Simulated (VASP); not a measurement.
# MgS (Fm-3m) in VASP: single point with PBEsol

Aim: the single point of MgS with PBEsol.

All numbers are computed with VASP 6.6.1; they aren't measurements. Logs are shortened: lines on timing, memory, paths and dates and some standing lists are left out, and cuts for length are marked.

## (1) The cell of the first run

Symmetry: Fm-3m, No. 225, cubic system. Conventional cell: a = 5.131 Å, b = 5.131 Å, c = 5.131 Å, α = 90.00°, β = 90.00°, γ = 90.00°. Within 3.4 Å of Mg (site symmetry m-3m) lie 6 S at 2.57 Å. S (site symmetry m-3m) has 6 Mg at 2.57 Å within 3.4 Å.

## (2) Single point, PBEsol (strained cell)

INCAR reads:

```
PREC = Accurate
ENCUT = 600
EDIFF = 1E-6
ISMEAR = 0
SIGMA = 0.02
LREAL = False
LASPH = True
NELM = 120
ALGO = Normal
ISIF = 2
LWAVE = False
LCHARG = True
GGA = PS
LELF = True
LVHAR = True
NBANDS = 11
GGA_COMPAT = False
```

KPOINTS reads:

```
Automatic mesh
0
Gamma
  6 6 6
```

POSCAR reads:

```
MgS
1.0
    0.0000000000      2.5652979412      2.5652979412
    2.5652979412      0.0000000000      2.5652979412
    2.5652979412      2.5652979412      0.0000000000
Mg S
1 1
Direct
    0.0000000000      0.0000000000      0.0000000000
    0.5000000000      0.5000000000      0.5000000000
```

Potentials or basis: VASP PAW PBE potentials, release 64 (Mg, S).

Launch:

```console
$ cat potpaw_PBE.64/Mg/POTCAR potpaw_PBE.64/S/POTCAR > POTCAR
$ mpirun -np 1 vasp_std > vasp.out
```

OUTCAR:

```text
PREC = Accurate
   ENCUT = 600
   EDIFF = 1E-6
   ISMEAR = 0
   LREAL = False
   LASPH = True
   NELM = 120
   ISIF = 2
   GGA = PS

 ion  position               nearest neighbor table
   1  0.000  0.000  0.000-   2 2.57   2 2.57   2 2.57   2 2.57   2 2.57   2 2.57
   2  0.500  0.500  0.500-   1 2.57   1 2.57   1 2.57   1 2.57   1 2.57   1 2.57

  LATTYP: Found a face centered cubic cell.
 ALAT       =     5.1305958824

  Lattice vectors:

 A1 = (   0.0000000000,   2.5652979412,   2.5652979412)
 A2 = (   2.5652979412,   0.0000000000,   2.5652979412)
 A3 = (   2.5652979412,   2.5652979412,   0.0000000000)

Analysis of symmetry for initial positions (statically):
=====================================================================
 Subroutine PRICEL returns:
 Original cell was already a primitive cell.

 Routine SETGRP: Setting up the symmetry group for a
 face centered cubic supercell.

 Subroutine GETGRP returns: Found 48 space group operations
 (whereof 48 operations were pure point group operations)
 out of a pool of 48 trial point group operations.

The static configuration has the point symmetry O_h .

Analysis of symmetry for dynamics (positions and initial velocities):
=====================================================================
 Subroutine PRICEL returns:
 Original cell was already a primitive cell.

 Routine SETGRP: Setting up the symmetry group for a
 face centered cubic supercell.

 Subroutine GETGRP returns: Found 48 space group operations
 (whereof 48 operations were pure point group operations)
 out of a pool of 48 trial point group operations.

The dynamic configuration has the point symmetry O_h .

 Subroutine INISYM returns: Found 48 space group operations
 (whereof 48 operations are pure point group operations),
 and found     1 'primitive' translations

----------------------------------------------------------------------------------------

                                     Primitive cell

  volume of cell :      33.7632

  direct lattice vectors                    reciprocal lattice vectors
     0.000000000  2.565297941  2.565297941    -0.194909134  0.194909134  0.194909134
     2.565297941  0.000000000  2.565297941     0.194909134 -0.194909134  0.194909134
     2.565297941  2.565297941  0.000000000     0.194909134  0.194909134 -0.194909134

  length of vectors
     3.627879140  3.627879140  3.627879140     0.337592523  0.337592523  0.337592523

  position of ions in fractional coordinates (direct lattice)
     0.000000000  0.000000000  0.000000000
     0.500000000  0.500000000  0.500000000

  ion indices of the primitive-cell ions
   primitive index   ion index
                 1           1
                 2           2

----------------------------------------------------------------------------------------

 KPOINTS: Automatic mesh

Automatic generation of k-mesh.
 Grid dimensions read from file:
 generate k-points for:    6    6    6

 Generating k-lattice:

  Cartesian coordinates                     Fractional coordinates (reciprocal lattice)
    -0.032484856  0.032484856  0.032484856     0.166666667  0.000000000  0.000000000
     0.032484856 -0.032484856  0.032484856     0.000000000  0.166666667  0.000000000
     0.032484856  0.032484856 -0.032484856     0.000000000  0.000000000  0.166666667

  Length of vectors
     0.056265420  0.056265420  0.056265420

  Shift w.r.t. Gamma in fractional coordinates (k-lattice)
     0.000000000  0.000000000  0.000000000

 Subroutine IBZKPT returns following result:
 ===========================================

 Found     16 irreducible k-points:

 Following reciprocal coordinates:
            Coordinates               Weight
  0.000000  0.000000  0.000000      1.000000
  0.166667  0.000000  0.000000      8.000000
  0.333333  0.000000  0.000000      8.000000
  0.500000  0.000000  0.000000      4.000000
  0.166667  0.166667  0.000000      6.000000
  0.333333  0.166667  0.000000     24.000000
[... 8 lines left out ...]
 -0.333333  0.333333  0.166667     24.000000
 -0.333333  0.500000  0.166667     12.000000
   k-points           NKPTS =     16   k-points in BZ     NKDIM =     16   number of bands    NBANDS=     11
   number of dos      NEDOS =    301   number of ions     NIONS =      2
   total plane-waves  NPLWV =  27000
   dimension x,y,z NGX =    30 NGY =   30 NGZ =   30
   dimension x,y,z NGXF=    60 NGYF=   60 NGZF=   60
   ions per type =               1   1
   NGX,Y,Z   is equivalent  to a cutoff of  13.75, 13.75, 13.75 a.u.
   NGXF,Y,Z  is equivalent  to a cutoff of  27.49, 27.49, 27.49 a.u.
 SYSTEM =  unknown system
   PREC   = accura    normal or accurate (medium, high low for compatibility)
   ISTART =      0    job   : 0-new  1-cont  2-samecut
   ICHARG =      2    charge: 1-file 2-atom 10-const
   ISPIN  =      1    spin polarized calculation?
   LNONCOLLINEAR =      F non collinear calculations
   LSORBIT =      F    spin-orbit coupling
   LASPH  =      T    aspherical Exc in radial PAW
   ENCUT  =  600.0 eV  44.10 Ry    6.64 a.u.   7.25  7.25  7.25*2*pi/ulx,y,z
   NELM   =    120;   NELMIN=  2; NELMDL= -5     # of ELM steps
   EDIFF  = 0.1E-05   stopping-criterion for ELM
   LREAL  =      F    real-space projection
   EDIFFG = 0.1E-04   stopping-criterion for IOM
   NSW    =      0    number of steps for IOM
   IBRION =     -1    ionic relax: 0-MD 1-quasi-New 2-CG
   NFREE  =      0    steps in history (QN), initial steepest desc. (CG)
   ISIF   =      2    stress and relaxation
   ISYM   =      2    0-nonsym 1-usesym 2-fastsym
   POTIM  = 0.5000    time-step for ionic-motion
   TEBEG  =    0.0;   TEEND  =   0.0 temperature during run
   PSTRESS=    0.0 pullay stress
   NELECT =       8.0000    total number of electrons
   NUPDOWN=      -1.0000    fix difference up-down
   EMIN   =  10.00;   EMAX   =-10.00  energy-range for DOS
   EFERMI =   0.00;   METHOD = LEGACY
   ISMEAR =     0;   SIGMA  =   0.02  broadening in eV -4-tet -1-fermi 0-gaus
   EFERMI_NEDOS =   21; number of points for ismear=-14 and -15
   IALGO  =     38    algorithm
   IMIX   =      4    mixing-type and parameters
     AMIX     =   0.40;   BMIX     =  1.00
     AMIX_MAG =   1.60;   BMIX_MAG =  1.00
  volume/ion in A,a.u.               =      16.88       113.92
  Fermi-wavevector in a.u.,A,eV,Ry     =   1.013033  1.914355 13.962792  1.026236
  Thomas-Fermi vector in A             =   2.146178
   LORBIT       =      0    0 simple, 1 ext, 2 COOP (PROOUT), +10 PAW based schemes
   GGA     = PS    functional components
   LHFCALC =     F    Hartree Fock is set to
   AEXX    =    0.0000 exact exchange contribution
   IVDW    =     0    specifies the selected vdW correction
   LEPSILON=     F    determine dielectric tensor
   LRPA    =     F    only Hartree local field effects (RPA)
 non-spin polarized calculation
 Gauss-broadening in eV      SIGMA  =   0.02
  energy-cutoff  :      600.00
  volume of cell :       33.76
 maximum number of plane-waves:      1158
 NGX is ok and might be reduce to    30

 number of electron       8.0000001 magnetization

 Free energy of the ion-electron system (eV)
  ---------------------------------------------------
  ext. energy  EPLUGINS =         0.00000000
  ---------------------------------------------------
  free energy    TOTEN  =        -9.06557712 eV

  energy without entropy =       -9.06557712  energy(sigma->0) =       -9.06557712

 E-fermi :   4.2200     XC(G=0): -10.0118

 val. band max:        4.0639827586   @ k =   0.0000   0.0000   0.0000
 cond. band min:       6.8521144195   @ k =   0.5000   0.5000   0.0000
 fundamental gap:      2.7881316609
 Fermi energy:         4.2199874646

 k-point     1 :       0.0000    0.0000    0.0000
  band No.  band energies     occupation
      1      -8.8690      2.00000
      2       4.0640      2.00000
      3       4.0640      2.00000
      4       4.0640      2.00000
      5       7.9944      0.00000
      6      11.8859      0.00000
      7      11.8859      0.00000
      8      11.8859      0.00000
      9      14.4178      0.00000
     10      14.4178      0.00000
     11      16.4558      0.00000

 k-point     2 :       0.1667    0.0000    0.0000
  band No.  band energies     occupation
      1      -8.5837      2.00000
      2       2.3540      2.00000
      3       3.8762      2.00000
      4       3.8762      2.00000
      5       9.0300      0.00000
      6      11.6827      0.00000
      7      12.1989      0.00000
      8      12.1989      0.00000
      9      13.7173      0.00000
     10      13.7173      0.00000
     11      16.6805      0.00000

 k-point     3 :       0.3333    0.0000    0.0000
  band No.  band energies     occupation
      1      -7.8862      2.00000
      2       0.0052      2.00000
      3       3.5546      2.00000
      4       3.5546      2.00000
      5       8.7925      0.00000
      6      11.3689      0.00000
      7      11.3689      0.00000
      8      13.7328      0.00000
      9      15.6144      0.00000
     10      15.6144      0.00000
     11      15.7037      0.00000

 k-point     4 :       0.5000    0.0000    0.0000
  band No.  band energies     occupation
      1      -7.4308      2.00000
      2      -1.0622      2.00000
      3       3.4140      2.00000
      4       3.4140      2.00000
      5       8.5230      0.00000
      6      10.9352      0.00000
      7      10.9352      0.00000
      8      14.5839      0.00000
      9      16.2817      0.00000
     10      18.6222      0.00000
     11      18.6222      0.00000

 k-point     5 :       0.1667    0.1667    0.0000
  band No.  band energies     occupation
      1      -8.4909      2.00000
      2       2.4646      2.00000
      3       3.4858      2.00000
      4       3.4858      2.00000
      5       9.6190      0.00000
      6      10.3710      0.00000
      7      12.0098      0.00000
      8      13.1148      0.00000
      9      13.1148      0.00000
     10      14.8954      0.00000
     11      18.4609      0.00000
[... 99 lines left out ...]
 k-point    13 :       0.5000    0.5000    0.0000
  band No.  band energies     occupation
      1      -7.0176      2.00000
      2      -0.4252      2.00000
      3       2.2577      2.00000
      4       2.2577      2.00000
      5       6.8521      0.00000
      6       8.1719      0.00000
      7      16.3548      0.00000
      8      17.0028      0.00000
      9      17.7622      0.00000
     10      17.7622      0.00000
     11      20.1025      0.00000

 k-point    14 :       0.5000    0.3333    0.1667
  band No.  band energies     occupation
      1      -7.4058      2.00000
      2       0.1568      2.00000
      3       1.6922      2.00000
      4       2.7256      2.00000
      5       9.4315      0.00000
      6      10.5484      0.00000
      7      11.4116      0.00000
      8      14.0883      0.00000
      9      15.7141      0.00000
     10      19.0616      0.00000
     11      19.6678      0.00000

 k-point    15 :      -0.3333    0.3333    0.1667
  band No.  band energies     occupation
      1      -7.0940      2.00000
      2      -0.1216      2.00000
      3       1.1412      2.00000
      4       2.3517      2.00000
      5       9.4527      0.00000
      6      10.7570      0.00000
      7      12.7847      0.00000
      8      13.0632      0.00000
      9      16.4160      0.00000
     10      18.2656      0.00000
     11      20.0180      0.00000

 k-point    16 :      -0.3333    0.5000    0.1667
  band No.  band energies     occupation
      1      -6.9789      2.00000
      2       0.0397      2.00000
      3       1.2815      2.00000
      4       1.6999      2.00000
      5       8.5509      0.00000
      6      10.1275      0.00000
      7      13.3440      0.00000
      8      13.9374      0.00000
      9      18.1828      0.00000
     10      19.3704      0.00000
     11      19.8237      0.00000

------------------------ aborting loop because EDIFF is reached ----------------------------------------

  FORCE on cell =-STRESS in cart. coord.  units (eV):
  Direction    XX          YY          ZZ          XY          YZ          ZX
  --------------------------------------------------------------------------------------
  -------------------------------------------------------------------------------------
  Total        0.4950637      0.4950637      0.4950637      0.0000000     -0.0000000      0.0000000
  in kB       23.4924448     23.4924448     23.4924448      0.0000000     -0.0000000      0.0000000
  external PRESSURE =      23.4924448 kB  Pullay stress =       0.0000000 kB

 VOLUME and BASIS-vectors are now :
 -----------------------------------------------------------------------------
  energy-cutoff  :      600.00
  volume of cell :       33.76
      direct lattice vectors                 reciprocal lattice vectors
     0.000000000  2.565297941  2.565297941    -0.194909134  0.194909134  0.194909134
     2.565297941  0.000000000  2.565297941     0.194909134 -0.194909134  0.194909134
     2.565297941  2.565297941  0.000000000     0.194909134  0.194909134 -0.194909134

 POSITION                                       TOTAL-FORCE (eV/Angst)
 -----------------------------------------------------------------------------------
      0.00000      0.00000      0.00000        -0.000000      0.000000     -0.000000
      2.56530      2.56530      2.56530         0.000000     -0.000000      0.000000
 -----------------------------------------------------------------------------------
    total drift:                               -0.000000     -0.000000      0.000000

  FREE ENERGIE OF THE ION-ELECTRON SYSTEM (eV)
  ---------------------------------------------------
  free  energy   TOTEN  =        -9.0655771184 eV

  energy  without entropy=       -9.0655771184  energy(sigma->0) =       -9.06557712
```

It took 12 s on 1 thread of Intel Xeon (Emerald Rapids), shared host; peak memory 0.17 GiB.

What came out:

- Free energy: -9.0656 eV
- Pressure: 2.3 GPa
- Band gap on the k mesh: 2.79 eV (least direct gap 3.93 eV)

Caveat: the cell differs from its parent crystal (strained cell); the PAW data sets were made with another functional, which shifts forces and pressure a little. A k mesh can miss the band edges.
